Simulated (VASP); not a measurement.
# CdF2 (Fm-3m) in VASP: single point with r2SCAN

Aim: the single point of CdF2 with r2SCAN.

All numbers are computed with VASP 6.6.1; they aren't measurements. Logs are shortened: lines on timing, memory, paths and dates and some standing lists are left out, and cuts for length are marked.

**1. The cell of the first run**

It takes space group Fm-3m (No. 225, cubic). Conventional cell: a = 5.388 Å, b = 5.388 Å, c = 5.388 Å, α = 90.00°, β = 90.00°, γ = 90.00°. Within 3.1 Å of Cd (site symmetry m-3m) lie 8 F at 2.33 Å. Within 3.1 Å of F (site symmetry -43m) lie 4 Cd at 2.33 Å and 6 F at 2.69 Å.

**2. Single point, r2SCAN**

Input file POSCAR:

```
CdF2
1.0
    0.0000000000      2.6940000000      2.6940000000
    2.6940000000      0.0000000000      2.6940000000
    2.6940000000      2.6940000000      0.0000000000
Cd F
1 2
Direct
    0.0000000000      0.0000000000      0.0000000000
    0.2500000000      0.2500000000      0.2500000000
    0.7500000000      0.7500000000      0.7500000000
```

Input file INCAR.step1:

```
PREC     = Accurate       # precision mode
ENCUT    = 660            # plane-wave cutoff, eV
ISMEAR   = 0              # smearing method
SIGMA    = 0.1            # smearing width, eV
LREAL    = F              # projectors in reciprocal space
LASPH    = T              # aspherical terms in the spheres
NELM     = 120            # most SCF steps
NBANDS   = 20             # bands
GGA      = PE             # functional
ALGO     = Normal         # electronic algorithm
EDIFF    = 1E-5           # SCF threshold, eV
LWAVE    = T              # write WAVECAR
LCHARG   = F              # write CHGCAR
GGA_COMPAT= F
```

Input file INCAR.step2:

```
PREC     = Accurate       # precision mode
ENCUT    = 660            # plane-wave cutoff, eV
EDIFF    = 1E-6           # SCF threshold, eV
ISMEAR   = 0              # smearing method
SIGMA    = 0.1            # smearing width, eV
LREAL    = F              # projectors in reciprocal space
LASPH    = T              # aspherical terms in the spheres
NELM     = 120            # most SCF steps
ALGO     = Normal         # electronic algorithm
ISIF     = 2              # what is computed and relaxed
LWAVE    = F              # write WAVECAR
LCHARG   = F              # write CHGCAR
METAGGA  = R2SCAN         # meta-GGA
LMIXTAU  = T            
NBANDS   = 20             # bands
ISTART   = 1            
GGA_COMPAT= F
```

Input file KPOINTS:

```
Automatic mesh
0
Gamma
  6 6 6
```

Potentials or basis: VASP PAW PBE potentials, release 64 (Cd, F).

The run is started by

```
cat potpaw_PBE.64/Cd/POTCAR potpaw_PBE.64/F/POTCAR > POTCAR
cp INCAR.step1 INCAR
mpirun -np 1 vasp_std > vasp.out
cp INCAR.step2 INCAR
mpirun -np 1 vasp_std > vasp.out
```

OUTCAR:

```text
PREC = Accurate
   ENCUT = 660
   EDIFF = 1E-6
   ISMEAR = 0
   LREAL = F
   LASPH = T
   NELM = 120
   ISIF = 2
   METAGGA = R2SCAN
   ISTART = 1

 ion  position               nearest neighbor table
   1  0.000  0.000  0.000-   3 2.33   3 2.33   3 2.33   2 2.33   3 2.33   2 2.33   2 2.33   2 2.33

   2  0.250  0.250  0.250-   1 2.33   1 2.33   1 2.33   1 2.33
   3  0.750  0.750  0.750-   1 2.33   1 2.33   1 2.33   1 2.33

  LATTYP: Found a face centered cubic cell.
 ALAT       =     5.3880000000

  Lattice vectors:

 A1 = (   0.0000000000,   2.6940000000,   2.6940000000)
 A2 = (   2.6940000000,   0.0000000000,   2.6940000000)
 A3 = (   2.6940000000,   2.6940000000,   0.0000000000)

Analysis of symmetry for initial positions (statically):
=====================================================================
 Subroutine PRICEL returns:
 Original cell was already a primitive cell.

 Routine SETGRP: Setting up the symmetry group for a
 face centered cubic supercell.

 Subroutine GETGRP returns: Found 48 space group operations
 (whereof 48 operations were pure point group operations)
 out of a pool of 48 trial point group operations.

The static configuration has the point symmetry O_h .

Analysis of symmetry for dynamics (positions and initial velocities):
=====================================================================
 Subroutine PRICEL returns:
 Original cell was already a primitive cell.

 Routine SETGRP: Setting up the symmetry group for a
 face centered cubic supercell.

 Subroutine GETGRP returns: Found 48 space group operations
 (whereof 48 operations were pure point group operations)
 out of a pool of 48 trial point group operations.

The dynamic configuration has the point symmetry O_h .

 Subroutine INISYM returns: Found 48 space group operations
 (whereof 48 operations are pure point group operations),
 and found     1 'primitive' translations

----------------------------------------------------------------------------------------

                                     Primitive cell

  volume of cell :      39.1041

  direct lattice vectors                    reciprocal lattice vectors
     0.000000000  2.694000000  2.694000000    -0.185597624  0.185597624  0.185597624
     2.694000000  0.000000000  2.694000000     0.185597624 -0.185597624  0.185597624
     2.694000000  2.694000000  0.000000000     0.185597624  0.185597624 -0.185597624

  length of vectors
     3.809891337  3.809891337  3.809891337     0.321464515  0.321464515  0.321464515

  position of ions in fractional coordinates (direct lattice)
     0.000000000  0.000000000  0.000000000
     0.250000000  0.250000000  0.250000000
     0.750000000  0.750000000  0.750000000

  ion indices of the primitive-cell ions
   primitive index   ion index
                 1           1
                 2           2
                 3           3

----------------------------------------------------------------------------------------

 KPOINTS: Automatic mesh

Automatic generation of k-mesh.
 Grid dimensions read from file:
 generate k-points for:    6    6    6

 Generating k-lattice:

  Cartesian coordinates                     Fractional coordinates (reciprocal lattice)
    -0.030932937  0.030932937  0.030932937     0.166666667  0.000000000  0.000000000
     0.030932937 -0.030932937  0.030932937     0.000000000  0.166666667  0.000000000
     0.030932937  0.030932937 -0.030932937     0.000000000  0.000000000  0.166666667

  Length of vectors
     0.053577419  0.053577419  0.053577419

  Shift w.r.t. Gamma in fractional coordinates (k-lattice)
     0.000000000  0.000000000  0.000000000

 Subroutine IBZKPT returns following result:
 ===========================================

 Found     16 irreducible k-points:

 Following reciprocal coordinates:
            Coordinates               Weight
  0.000000  0.000000  0.000000      1.000000
  0.166667  0.000000  0.000000      8.000000
  0.333333  0.000000  0.000000      8.000000
  0.500000  0.000000  0.000000      4.000000
  0.166667  0.166667  0.000000      6.000000
  0.333333  0.166667  0.000000     24.000000
[... 8 lines left out ...]
 -0.333333  0.333333  0.166667     24.000000
 -0.333333  0.500000  0.166667     12.000000
   k-points           NKPTS =     16   k-points in BZ     NKDIM =     16   number of bands    NBANDS=     20
   number of dos      NEDOS =    301   number of ions     NIONS =      3
   total plane-waves  NPLWV =  32768
   dimension x,y,z NGX =    32 NGY =   32 NGZ =   32
   dimension x,y,z NGXF=    64 NGYF=   64 NGZF=   64
   ions per type =               1   2
   NGX,Y,Z   is equivalent  to a cutoff of  13.96, 13.96, 13.96 a.u.
   NGXF,Y,Z  is equivalent  to a cutoff of  27.93, 27.93, 27.93 a.u.
 SYSTEM =  unknown system
   PREC   = accura    normal or accurate (medium, high low for compatibility)
   ISTART =      1    job   : 0-new  1-cont  2-samecut
   ICHARG =      0    charge: 1-file 2-atom 10-const
   ISPIN  =      1    spin polarized calculation?
   LNONCOLLINEAR =      F non collinear calculations
   LSORBIT =      F    spin-orbit coupling
   LASPH  =      T    aspherical Exc in radial PAW
   ENCUT  =  660.0 eV  48.51 Ry    6.96 a.u.   7.98  7.98  7.98*2*pi/ulx,y,z
   NELM   =    120;   NELMIN=  2; NELMDL=  0     # of ELM steps
   EDIFF  = 0.1E-05   stopping-criterion for ELM
   LREAL  =      F    real-space projection
[... 7 lines left out ...]
   TEBEG  =    0.0;   TEEND  =   0.0 temperature during run
   PSTRESS=    0.0 pullay stress
   NELECT =      26.0000    total number of electrons
   NUPDOWN=      -1.0000    fix difference up-down
   EMIN   =  10.00;   EMAX   =-10.00  energy-range for DOS
   EFERMI =   0.00;   METHOD = LEGACY
   ISMEAR =     0;   SIGMA  =   0.10  broadening in eV -4-tet -1-fermi 0-gaus
   EFERMI_NEDOS =   21; number of points for ismear=-14 and -15
   IALGO  =     38    algorithm
   IMIX   =      4    mixing-type and parameters
     AMIX     =   0.40;   BMIX     =  1.00
     AMIX_MAG =   1.60;   BMIX_MAG =  1.00
  volume/ion in A,a.u.               =      13.03        87.96
  Fermi-wavevector in a.u.,A,eV,Ry     =   1.428867  2.700166 27.778468  2.041660
  Thomas-Fermi vector in A             =   2.548882
   LORBIT       =      0    0 simple, 1 ext, 2 COOP (PROOUT), +10 PAW based schemes
   METAGGA = R2SCAN    functional components
   LHFCALC =     F    Hartree Fock is set to
   AEXX    =    0.0000 exact exchange contribution
   IVDW    =     0    specifies the selected vdW correction
   LEPSILON=     F    determine dielectric tensor
   LRPA    =     F    only Hartree local field effects (RPA)
 non-spin polarized calculation
 Gauss-broadening in eV      SIGMA  =   0.10
  energy-cutoff  :      660.00
  volume of cell :       39.10
 maximum number of plane-waves:      1524
   NGX = 15   NGY = 15   NGZ = 15

 number of electron      25.9999993 magnetization

 Free energy of the ion-electron system (eV)
  ---------------------------------------------------
  ext. energy  EPLUGINS =         0.00000000
  ---------------------------------------------------
  free energy    TOTEN  =       -33.72785796 eV

  energy without entropy =      -33.72785796  energy(sigma->0) =      -33.72785796

 E-fermi :  -1.3301     XC(G=0): -11.0476

 val. band max:       -1.8938732752   @ k =  -0.3333   0.5000   0.1667
 cond. band min:       1.8812522961   @ k =   0.0000   0.0000   0.0000
 fundamental gap:      3.7751255713
 Fermi energy:        -1.3300525161

 k-point     1 :       0.0000    0.0000    0.0000
  band No.  band energies     occupation
      1     -23.8119      2.00000
      2     -22.7451      2.00000
      3      -7.5010      2.00000
      4      -7.5010      2.00000
      5      -7.5010      2.00000
      6      -6.2617      2.00000
[... 12 lines left out ...]
     19      18.9938      0.00000
     20      18.9938      0.00000

 k-point     2 :       0.1667    0.0000    0.0000
  band No.  band energies     occupation
      1     -23.7291      2.00000
      2     -22.8198      2.00000
      3      -7.3992      2.00000
      4      -7.3992      2.00000
      5      -7.2081      2.00000
      6      -6.2898      2.00000
[... 12 lines left out ...]
     19      18.3376      0.00000
     20      18.3376      0.00000

 k-point     3 :       0.3333    0.0000    0.0000
  band No.  band energies     occupation
      1     -23.5194      2.00000
      2     -23.0094      2.00000
      3      -7.2177      2.00000
      4      -7.2177      2.00000
      5      -6.4962      2.00000
      6      -6.2697      2.00000
[... 12 lines left out ...]
     19      17.4647      0.00000
     20      18.1918      0.00000

 k-point     4 :       0.5000    0.0000    0.0000
  band No.  band energies     occupation
      1     -23.2928      2.00000
      2     -23.2241      2.00000
      3      -7.1533      2.00000
      4      -7.1533      2.00000
      5      -6.1931      2.00000
      6      -6.1931      2.00000
[... 12 lines left out ...]
     19      17.0914      0.00000
     20      17.6369      0.00000

 k-point     5 :       0.1667    0.1667    0.0000
  band No.  band energies     occupation
      1     -23.7053      2.00000
      2     -22.8390      2.00000
      3      -7.3446      2.00000
      4      -7.3446      2.00000
      5      -7.1357      2.00000
      6      -6.4135      2.00000
[... 12 lines left out ...]
     19      19.2353      0.00000
     20      19.2873      0.00000

 k-point     6 :       0.3333    0.1667    0.0000
  band No.  band energies     occupation
      1     -23.5502      2.00000
      2     -22.9737      2.00000
      3      -7.1518      2.00000
      4      -7.1516      2.00000
      5      -6.6117      2.00000
      6      -6.5284      2.00000
[... 12 lines left out ...]
     19      18.9138      0.00000
     20      20.5865      0.00000

 k-point     7 :       0.5000    0.1667    0.0000
  band No.  band energies     occupation
      1     -23.3346      2.00000
      2     -23.1709      2.00000
      3      -7.0764      2.00000
      4      -7.0252      2.00000
      5      -6.3608      2.00000
      6      -6.2052      2.00000
[... 12 lines left out ...]
     19      17.9948      0.00000
     20      20.4219      0.00000
[... 93 lines left out ...]
 k-point    12 :      -0.3333    0.3333    0.0000
  band No.  band energies     occupation
      1     -23.2533      2.00000
      2     -23.2346      2.00000
      3      -7.0271      2.00000
      4      -6.7437      2.00000
      5      -6.3937      2.00000
      6      -6.2697      2.00000
[... 12 lines left out ...]
     19      18.3974      0.00000
     20      21.0333      0.00000

 k-point    13 :       0.5000    0.5000    0.0000
  band No.  band energies     occupation
      1     -23.3667      2.00000
      2     -23.1067      2.00000
      3      -7.2629      2.00000
      4      -6.5258      2.00000
      5      -6.5258      2.00000
      6      -6.1515      2.00000
[... 12 lines left out ...]
     19      18.6340      0.00000
     20      20.7445      0.00000

 k-point    14 :       0.5000    0.3333    0.1667
  band No.  band energies     occupation
      1     -23.4079      2.00000
      2     -23.0927      2.00000
      3      -7.0271      2.00000
      4      -6.8827      2.00000
      5      -6.6223      2.00000
      6      -6.2718      2.00000
[... 12 lines left out ...]
     19      18.3715      0.00000
     20      20.6964      0.00000

 k-point    15 :      -0.3333    0.3333    0.1667
  band No.  band energies     occupation
      1     -23.2525      2.00000
      2     -23.2353      2.00000
      3      -6.9719      2.00000
      4      -6.7763      2.00000
      5      -6.4181      2.00000
      6      -6.3406      2.00000
[... 12 lines left out ...]
     19      17.8918      0.00000
     20      21.1312      0.00000

 k-point    16 :      -0.3333    0.5000    0.1667
  band No.  band energies     occupation
      1     -23.3034      2.00000
      2     -23.1735      2.00000
      3      -7.0396      2.00000
      4      -6.5214      2.00000
      5      -6.4595      2.00000
      6      -6.3851      2.00000
[... 12 lines left out ...]
     19      19.2621      0.00000
     20      19.9498      0.00000

------------------------ aborting loop because EDIFF is reached ----------------------------------------

  FORCE on cell =-STRESS in cart. coord.  units (eV):
  Direction    XX          YY          ZZ          XY          YZ          ZX
  --------------------------------------------------------------------------------------
  -------------------------------------------------------------------------------------
  Total        0.1853109      0.1853109      0.1853109     -0.0000000     -0.0000000      0.0000000
  in kB        7.5925680      7.5925680      7.5925680     -0.0000000     -0.0000000      0.0000000
  external PRESSURE =       7.5925680 kB  Pullay stress =       0.0000000 kB

 VOLUME and BASIS-vectors are now :
 -----------------------------------------------------------------------------
  energy-cutoff  :      660.00
  volume of cell :       39.10
      direct lattice vectors                 reciprocal lattice vectors
     0.000000000  2.694000000  2.694000000    -0.185597624  0.185597624  0.185597624
     2.694000000  0.000000000  2.694000000     0.185597624 -0.185597624  0.185597624
     2.694000000  2.694000000  0.000000000     0.185597624  0.185597624 -0.185597624

 POSITION                                       TOTAL-FORCE (eV/Angst)
 -----------------------------------------------------------------------------------
      0.00000      0.00000      0.00000         0.000000      0.000000      0.000000
      1.34700      1.34700      1.34700        -0.000000     -0.000000      0.000000
      4.04100      4.04100      4.04100        -0.000000      0.000000     -0.000000
 -----------------------------------------------------------------------------------
    total drift:                                0.000000     -0.000000      0.000000

  FREE ENERGIE OF THE ION-ELECTRON SYSTEM (eV)
  ---------------------------------------------------
  free  energy   TOTEN  =       -33.7278579592 eV

  energy  without entropy=      -33.7278579592  energy(sigma->0) =      -33.72785796
```

Wall time 59 s (1 thread of Intel Xeon 8481C, shared host); peak memory 0.19 GiB.

What came out:

| Item | Value |
| --- | --- |
| Free energy | -33.7279 eV |
| Pressure | 0.8 GPa |
| Band gap on the k mesh | 3.78 eV (least direct gap 4.26 eV) |

Levels at points of the mesh, in eV from the valence-band top:
| k point | band 10 | band 11 | band 12 | band 13 | band 14 | band 15 | band 16 | band 17 |
| --- | --- | --- | --- | --- | --- | --- | --- | --- |
| (0.00, 0.00, 0.00) | -0.97 | -0.48 | -0.48 | -0.48 | 3.78 | 13.64 | 13.64 | 13.64 |
| (0.50, 0.00, 0.00) | -1.83 | -1.83 | -0.38 | -0.38 | 8.01 | 9.72 | 15.62 | 15.62 |
| (0.50, 0.50, 0.00) | -2.95 | -0.49 | -0.07 | -0.07 | 8.90 | 10.57 | 12.21 | 15.33 |

Caveat: the PAW data sets were made with another functional, which shifts forces and pressure a little.
